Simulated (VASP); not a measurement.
# Si2N (Immm) in VASP: a series of runs

Runs on Si2N. Level: PBE. Tasks: single point.

All numbers are computed with VASP 6.6.1; they aren't measurements. Logs are shortened: lines on timing, memory, paths and dates and some standing lists are left out, and cuts for length are marked.

**1. The cell of the first run**

Symmetry: Immm, No. 71, orthorhombic system. Conventional cell: a = 3.837 Å, b = 6.585 Å, c = 8.885 Å, α = 90.00°, β = 90.00°, γ = 90.00°. Within 2.2 Å of Si (site symmetry m) lie 1 N at 1.65 Å. Within 2.2 Å of N (site symmetry m2m) lie 2 Si at 1.65 Å.

The cell was generated, and may not be a known phase.

**2. Single point, PBE**

INCAR reads:

```
SYSTEM = Si2N
PREC = Accurate
ENCUT = 520
EDIFF = 1E-6
ISMEAR = 0
SIGMA = 0.1
LREAL = .FALSE.
LASPH = .TRUE.
NELM = 100
ALGO = Normal
ISIF = 2
LWAVE = .FALSE.
LCHARG = .TRUE.
GGA = PE
LELF = .TRUE.
LVHAR = .TRUE.
NBANDS = 22
```

KPOINTS reads:

```
Automatic mesh
0
G
  8 8 8
  0 0 0
```

POSCAR reads:

```
Si2N
1.0
   -1.9183155356      3.2923051792      4.4425324514
    1.9183155356     -3.2923051792      4.4425324514
    1.9183155356      3.2923051792     -4.4425324514
Si N
4 2
Direct
    0.8683004732      0.1801731535      0.6881273197
    0.5079541662      0.8198268465      0.6881273197
    0.4920458338      0.1801731535      0.3118726803
    0.1316995268      0.8198268465      0.3118726803
    0.2516560722      0.0000000000      0.2516560722
    0.7483439278      0.0000000000      0.7483439278
```

Potentials or basis: VASP PAW PBE potentials, release 64 (Si, N).

Run with:

```sh
> cat potpaw_PBE.64/Si/POTCAR potpaw_PBE.64/N/POTCAR > POTCAR
> mpirun -np 1 vasp_std > vasp.out
```

OUTCAR:

```text
SYSTEM = Si2N
   PREC = Accurate
   ENCUT = 520
   EDIFF = 1E-6
   ISMEAR = 0
   LREAL = .FALSE.
   LASPH = .TRUE.
   NELM = 100
   ISIF = 2
   GGA = PE

 ion  position               nearest neighbor table
   1  0.868  0.180  0.688-   6 1.65   4 2.43   4 2.43   3 2.48
   2  0.508  0.820  0.688-   6 1.65   3 2.43   3 2.43   4 2.48
   3  0.492  0.180  0.312-   5 1.65   2 2.43   2 2.43   1 2.48
   4  0.132  0.820  0.312-   5 1.65   1 2.43   1 2.43   2 2.48
   5  0.252  0.000  0.252-   3 1.65   4 1.65
   6  0.748  0.000  0.748-   1 1.65   2 1.65

  LATTYP: Found a body centered orthorhombic cell.
 ALAT       =     3.8366310712
 B/A-ratio  =     1.7162479885
 C/A-ratio  =     2.3158507393

  Lattice vectors:

 A1 = (  -1.9183155356,   3.2923051792,   4.4425324514)
 A2 = (   1.9183155356,  -3.2923051792,   4.4425324514)
 A3 = (   1.9183155356,   3.2923051792,  -4.4425324514)

Analysis of symmetry for initial positions (statically):
=====================================================================
 Subroutine PRICEL returns:
 Original cell was already a primitive cell.

 Routine SETGRP: Setting up the symmetry group for a
 body centered orthorhombic supercell.

 Subroutine GETGRP returns: Found  8 space group operations
 (whereof  8 operations were pure point group operations)
 out of a pool of  8 trial point group operations.

The static configuration has the point symmetry D_2h.

Analysis of symmetry for dynamics (positions and initial velocities):
=====================================================================
 Subroutine PRICEL returns:
 Original cell was already a primitive cell.

 Routine SETGRP: Setting up the symmetry group for a
 body centered orthorhombic supercell.

 Subroutine GETGRP returns: Found  8 space group operations
 (whereof  8 operations were pure point group operations)
 out of a pool of  8 trial point group operations.

The dynamic configuration has the point symmetry D_2h.

 Subroutine INISYM returns: Found  8 space group operations
 (whereof  8 operations are pure point group operations),
 and found     1 'primitive' translations

----------------------------------------------------------------------------------------

                                     Primitive cell

  volume of cell :     112.2305

  direct lattice vectors                    reciprocal lattice vectors
[... 97 lines left out ...]
   EDIFFG = 0.1E-04   stopping-criterion for IOM
   NSW    =      0    number of steps for IOM
   IBRION =     -1    ionic relax: 0-MD 1-quasi-New 2-CG
   NFREE  =      0    steps in history (QN), initial steepest desc. (CG)
   ISIF   =      2    stress and relaxation
   ISYM   =      2    0-nonsym 1-usesym 2-fastsym
   POTIM  = 0.5000    time-step for ionic-motion
   TEBEG  =    0.0;   TEEND  =   0.0 temperature during run
   PSTRESS=    0.0 pullay stress
   NELECT =      26.0000    total number of electrons
   NUPDOWN=      -1.0000    fix difference up-down
   EMIN   =  10.00;   EMAX   =-10.00  energy-range for DOS
   EFERMI =   0.00;   METHOD = LEGACY
   ISMEAR =     0;   SIGMA  =   0.10  broadening in eV -4-tet -1-fermi 0-gaus
   EFERMI_NEDOS =   21; number of points for ismear=-14 and -15
   IALGO  =     38    algorithm
   IMIX   =      4    mixing-type and parameters
     AMIX     =   0.40;   BMIX     =  1.00
     AMIX_MAG =   1.60;   BMIX_MAG =  1.00
  volume/ion in A,a.u.               =      18.71       126.23
  Fermi-wavevector in a.u.,A,eV,Ry     =   1.005454  1.900033 13.754653  1.010939
  Thomas-Fermi vector in A             =   2.138135
   LORBIT       =      0    0 simple, 1 ext, 2 COOP (PROOUT), +10 PAW based schemes
   GGA     = PE    functional components
   LHFCALC =     F    Hartree Fock is set to
   AEXX    =    0.0000 exact exchange contribution
   IVDW    =     0    specifies the selected vdW correction
   LEPSILON=     F    determine dielectric tensor
   LRPA    =     F    only Hartree local field effects (RPA)
 non-spin polarized calculation
 Gauss-broadening in eV      SIGMA  =   0.10
  energy-cutoff  :      520.00
  volume of cell :      112.23
 maximum number of plane-waves:      3042
 NGX is ok and might be reduce to    48

 number of electron      26.0000000 magnetization

 Free energy of the ion-electron system (eV)
  ---------------------------------------------------
  ext. energy  EPLUGINS =         0.00000000
  ---------------------------------------------------
  free energy    TOTEN  =       -37.80947306 eV

  energy without entropy =      -37.80127793  energy(sigma->0) =      -37.80537550

 E-fermi :   3.5762     XC(G=0):  -8.7553

 val. band max:        3.5708816933   @ k =   0.5000   0.5000   0.5000
 cond. band min:       3.5768662894   @ k =   0.5000  -0.3750   0.3750
 fundamental gap:      0.0059845961
 Fermi energy:         3.5762097710

 k-point     1 :       0.0000    0.0000    0.0000
  band No.  band energies     occupation
      1     -11.8363      2.00000
      2     -11.1278      2.00000
      3      -5.6682      2.00000
      4      -4.9623      2.00000
      5      -4.3620      2.00000
      6      -1.0888      2.00000
[... 589 lines left out ...]
     21      10.7988      0.00000
     22      11.6940      0.00000

 [... further k-points ...]

------------------------ aborting loop because EDIFF is reached ----------------------------------------

  FORCE on cell =-STRESS in cart. coord.  units (eV):
  Direction    XX          YY          ZZ          XY          YZ          ZX
  --------------------------------------------------------------------------------------
  -------------------------------------------------------------------------------------
  Total        0.0311791      0.0900517      0.0685202     -0.0000000      0.0000000      0.0000000
  in kB        0.4451058      1.2855589      0.9781792     -0.0000000      0.0000000      0.0000000
  external PRESSURE =       0.9029480 kB  Pullay stress =       0.0000000 kB

 VOLUME and BASIS-vectors are now :
 -----------------------------------------------------------------------------
  energy-cutoff  :      520.00
  volume of cell :      112.23
      direct lattice vectors                 reciprocal lattice vectors
    -1.918315536  3.292305179  4.442532451     0.000000000  0.151869275  0.112548418
     1.918315536 -3.292305179  4.442532451     0.260645337  0.000000000  0.112548418
     1.918315536  3.292305179 -4.442532451     0.260645337  0.151869275  0.000000000

 POSITION                                       TOTAL-FORCE (eV/Angst)
 -----------------------------------------------------------------------------------
     -0.00000      4.53105      1.60085         0.000000      0.010119      0.023429
      1.91832      1.23875      2.84168        -0.000000      0.010119     -0.023429
      0.00000      2.05356      1.60085         0.000000     -0.010119      0.023429
      1.91832     -1.23875      2.84168        -0.000000     -0.010119     -0.023429
      0.00000      1.65706      0.00000         0.000000      0.002378      0.000000
      0.00000      4.92755      0.00000        -0.000000     -0.002378     -0.000000
 -----------------------------------------------------------------------------------
    total drift:                               -0.000000     -0.000000     -0.000000

  FREE ENERGIE OF THE ION-ELECTRON SYSTEM (eV)
  ---------------------------------------------------
  free  energy   TOTEN  =       -37.8094730650 eV

  energy  without entropy=      -37.8012779324  energy(sigma->0) =      -37.80537550
```

OSZICAR:

```text
N       E                     dE             d eps       ncg     rms          rms(c)
DAV:   1     0.905591889057E+02    0.90559E+02   -0.11155E+04  4180   0.999E+02
DAV:   2    -0.333006852982E+02   -0.12386E+03   -0.11825E+03  5464   0.190E+02
DAV:   3    -0.435666657693E+02   -0.10266E+02   -0.10156E+02  5280   0.555E+01
DAV:   4    -0.437462612758E+02   -0.17960E+00   -0.17942E+00  5070   0.865E+00
DAV:   5    -0.437491892480E+02   -0.29280E-02   -0.29277E-02  5492   0.104E+00    0.163E+01
DAV:   6    -0.379900711688E+02    0.57591E+01   -0.28919E+01  4924   0.335E+01    0.879E+00
DAV:   7    -0.378618220219E+02    0.12825E+00   -0.33894E+00  4390   0.113E+01    0.441E+00
DAV:   8    -0.378217674067E+02    0.40055E-01   -0.54252E-01  5034   0.401E+00    0.131E+00
DAV:   9    -0.378057702915E+02    0.15997E-01   -0.97188E-02  5274   0.196E+00    0.364E-01
DAV:  10    -0.378087430099E+02   -0.29727E-02   -0.16540E-02  4834   0.797E-01    0.151E-01
DAV:  11    -0.378093140927E+02   -0.57108E-03   -0.15771E-03  5136   0.235E-01    0.731E-02
DAV:  12    -0.378094565855E+02   -0.14249E-03   -0.30918E-04  5536   0.932E-02    0.557E-02
DAV:  13    -0.378094680163E+02   -0.11431E-04   -0.12148E-04  5084   0.628E-02    0.998E-03
DAV:  14    -0.378094723174E+02   -0.43011E-05   -0.14506E-05  5362   0.257E-02    0.436E-03
DAV:  15    -0.378094730650E+02   -0.74752E-06   -0.13895E-06  4596   0.665E-03
   1 F= -.37809473E+02 E0= -.37805375E+02  d E =-.819513E-02
```

stdout:

```text
POSCAR found type information on POSCAR SiN
 POSCAR found :  2 types and       6 ions
 scaLAPACK will be used
 LDA part: xc-table for (Slater+PW92), standard interpolation
 POSCAR, INCAR and KPOINTS ok, starting setup
 FFT: planning ... GRIDC
 FFT: planning ... GRID_SOFT
 FFT: planning ... GRID
 WAVECAR not read
 entering main loop
```

Run time: 9.6 min. Hardware: 1 thread of Intel Xeon 8259CL, shared host; peak memory 0.42 GiB.

Results:

| Quantity | Value |
| --- | --- |
| Free energy | -37.8095 eV |
| Pressure | 0.1 GPa |
| Largest force | 0.026 eV/Å |
| Band gap on the k mesh | zero (bands 13 and 14 overlap by 1.97 eV) |

Forces on the atoms (eV/Å):
```
Si   0.000  0.010  0.023
Si   0.000  0.010 -0.023
Si   0.000 -0.010  0.023
Si   0.000 -0.010 -0.023
N    0.000  0.002  0.000
N    0.000 -0.002  0.000
```

**3. Single point, PBE, collinear spin, ferromagnetic start**

This run uses another cell than the first one, of 8.73 Å³/atom.

INCAR reads:

```
  PREC = Accurate
  ENCUT = 520
  EDIFF = 1E-7
  ISMEAR = 0
  SIGMA = 0.1
  LREAL = False
  LASPH = True
  NELM = 150
  ALGO = Normal
  ISIF = 2
  LWAVE = False
  LCHARG = False
  ISPIN = 2
  MAGMOM = 0 0 0 0 1 1
  LORBIT = 11
  GGA = PE
  NBANDS = 26
```

KPOINTS reads:

```
regular mesh
0
Gamma
  8 8 8
```

POSCAR reads:

```
Si2N
1.0
   -1.3971101700      2.3669189300      3.9612067100
    1.3971101700     -2.3669189300      3.9612067100
    1.3971101700      2.3669189300     -3.9612067100
Si N
4 2
Direct
    0.8915721100      0.2101918600      0.6813802500
    0.4711883900      0.7898081400      0.6813802500
    0.5288116100      0.2101918600      0.3186197500
    0.1084278900      0.7898081400      0.3186197500
    0.3290336300      0.0000000000      0.3290336300
    0.6709663700      0.0000000000      0.6709663700
```

Potentials or basis: VASP PAW PBE potentials, release 64 (Si, N).

Run with:

```sh
> cat potpaw_PBE.64/Si/POTCAR potpaw_PBE.64/N/POTCAR > POTCAR
> mpirun -np 1 vasp_std > vasp.out
```

OUTCAR:

```text
PREC = Accurate
   ENCUT = 520
   EDIFF = 1E-7
   ISMEAR = 0
   LREAL = False
   LASPH = True
   NELM = 150
   ISIF = 2
   ISPIN = 2
   LORBIT = 11
   GGA = PE

 ion  position               nearest neighbor table
   1  0.892  0.210  0.681-   4 1.66   4 1.66   6 1.67   3 1.72   5 2.36   2 2.82   2 2.82   2 2.82
                             2 2.82   3 3.02
   2  0.471  0.790  0.681-   3 1.66   3 1.66   6 1.67   4 1.72   5 2.36   1 2.82   1 2.82   1 2.82
                             1 2.82   4 3.02
   3  0.529  0.210  0.319-   2 1.66   2 1.66   5 1.67   1 1.72   6 2.36   4 2.82   4 2.82   4 2.82
                             4 2.82   1 3.02
   4  0.108  0.790  0.319-   1 1.66   1 1.66   5 1.67   2 1.72   6 2.36   3 2.82   3 2.82   3 2.82
                             3 2.82   2 3.02
   5  0.329  0.000  0.329-   6 1.62   3 1.67   4 1.67   2 2.36   1 2.36
   6  0.671  0.000  0.671-   5 1.62   2 1.67   1 1.67   3 2.36   4 2.36

  LATTYP: Found a body centered orthorhombic cell.
 ALAT       =     2.7942203400
 B/A-ratio  =     1.6941533895
 C/A-ratio  =     2.8352858601

  Lattice vectors:

 A1 = (  -1.3971101700,   2.3669189300,   3.9612067100)
 A2 = (   1.3971101700,  -2.3669189300,   3.9612067100)
 A3 = (   1.3971101700,   2.3669189300,  -3.9612067100)

Analysis of symmetry for initial positions (statically):
=====================================================================
 Subroutine PRICEL returns:
 Original cell was already a primitive cell.

 Routine SETGRP: Setting up the symmetry group for a
 body centered orthorhombic supercell.

 Subroutine GETGRP returns: Found  8 space group operations
 (whereof  8 operations were pure point group operations)
 out of a pool of  8 trial point group operations.

The static configuration has the point symmetry D_2h.

Analysis of symmetry for dynamics (positions and initial velocities):
=====================================================================
 Subroutine PRICEL returns:
 Original cell was already a primitive cell.

 Routine SETGRP: Setting up the symmetry group for a
 body centered orthorhombic supercell.
[... 190 lines left out ...]
      3      -1.8846      1.00000
      4      -0.1958      1.00000
      5       0.9725      1.00000
      6       3.5307      1.00000
[... 661 lines left out ...]
     24      24.6820      0.00000
     25      25.4071      0.00000

 [... further k-points ...]

 spin component 2

 k-point     1 :       0.0000    0.0000    0.0000
  band No.  band energies     occupation
      1      -8.7088      1.00000
      2      -2.1106      1.00000
      3      -1.8845      1.00000
      4      -0.1958      1.00000
      5       0.9725      1.00000
      6       3.5307      1.00000
[... 661 lines left out ...]
     24      24.6819      0.00000
     25      25.4071      0.00000

 [... further k-points ...]

 [bands above 25 left out]

------------------------ aborting loop because EDIFF is reached ----------------------------------------

  FORCE on cell =-STRESS in cart. coord.  units (eV):
  Direction    XX          YY          ZZ          XY          YZ          ZX
  --------------------------------------------------------------------------------------
  -------------------------------------------------------------------------------------
  Total      127.3534568    108.1257709     50.5623300     -0.0000000      0.0000000      0.0000000
  in kB     3894.2137463   3306.2696060   1546.0948266     -0.0000000      0.0000000      0.0000000
  external PRESSURE =    2915.5260596 kB  Pullay stress =       0.0000000 kB

 VOLUME and BASIS-vectors are now :
 -----------------------------------------------------------------------------
  energy-cutoff  :      520.00
  volume of cell :       52.40
      direct lattice vectors                 reciprocal lattice vectors
    -1.397110170  2.366918930  3.961206710     0.000000000  0.211245089  0.126224163
     1.397110170 -2.366918930  3.961206710     0.357881584  0.000000000  0.126224163
     1.397110170  2.366918930 -3.961206710     0.357881584  0.211245089  0.000000000

 POSITION                                       TOTAL-FORCE (eV/Angst)
 -----------------------------------------------------------------------------------
      0.00000      3.22554      1.66523        -0.000000      1.950350    -16.541923
      1.39711      0.85862      2.29598         0.000000      1.950350     16.541923
      0.00000      1.50829      1.66523         0.000000     -1.950350    -16.541923
      1.39711     -0.85862      2.29598         0.000000     -1.950350     16.541923
      0.00000      1.55759      0.00000        -0.000000      0.278404      0.000000
      0.00000      3.17625      0.00000        -0.000000     -0.278404      0.000000
 -----------------------------------------------------------------------------------
    total drift:                               -0.000000     -0.000000      0.000000

  FREE ENERGIE OF THE ION-ELECTRON SYSTEM (eV)
  ---------------------------------------------------
  free  energy   TOTEN  =        -0.6926997068 eV

  energy  without entropy=       -0.6845205377  energy(sigma->0) =       -0.68861012

 total charge

# of ion       s       p       d       tot
------------------------------------------
    1        1.001   1.733   0.000   2.734
    2        1.001   1.733   0.000   2.734
    3        1.001   1.733   0.000   2.734
    4        1.001   1.733   0.000   2.734
    5        1.305   2.551   0.000   3.856
    6        1.305   2.551   0.000   3.856
--------------------------------------------------
tot          6.615  12.034   0.000  18.649

 magnetization (x)

# of ion       s       p       d       tot
------------------------------------------
    1       -0.000   0.000   0.000   0.000
    2       -0.000   0.000   0.000   0.000
    3       -0.000   0.000   0.000   0.000
    4       -0.000   0.000   0.000   0.000
    5       -0.000   0.000   0.000   0.000
    6       -0.000   0.000   0.000   0.000
--------------------------------------------------
tot         -0.000   0.000   0.000   0.000
```

stdout:

```text
POSCAR found type information on POSCAR SiN
 POSCAR found :  2 types and       6 ions
 scaLAPACK will be used
 LDA part: xc-table for (Slater+PW92), standard interpolation
 POSCAR, INCAR and KPOINTS ok, starting setup
 FFT: planning ... GRIDC
 FFT: planning ... GRID_SOFT
 FFT: planning ... GRID
 WAVECAR not read
 entering main loop
```

Wall time 10 min (1 thread of Intel Xeon 8259CL, shared host); peak memory 0.35 GiB.

What came out:

- Free energy: -0.6927 eV
- Pressure: 291.6 GPa
- Largest force: 16.657 eV/Å
- Band gap on the k mesh: zero (filled and empty bands overlap)
- Net moment: 0.00 μB per cell
- Valence electrons inside the program's atomic spheres: Si 2.73; N 3.86

Forces on the atoms (eV/Å):
```
Si    0.000   1.950 -16.542
Si    0.000   1.950  16.542
Si    0.000  -1.950 -16.542
Si    0.000  -1.950  16.542
N     0.000   0.278   0.000
N     0.000  -0.278   0.000
```

Caveat: the stress differs along the axes, from 155 to 389 GPa; forces of over 1 eV/Å act on the atoms, so gaps and moduli don't describe the material at rest.

The gap in the log of VASP goes by the Fermi energy; the results here count the filled bands.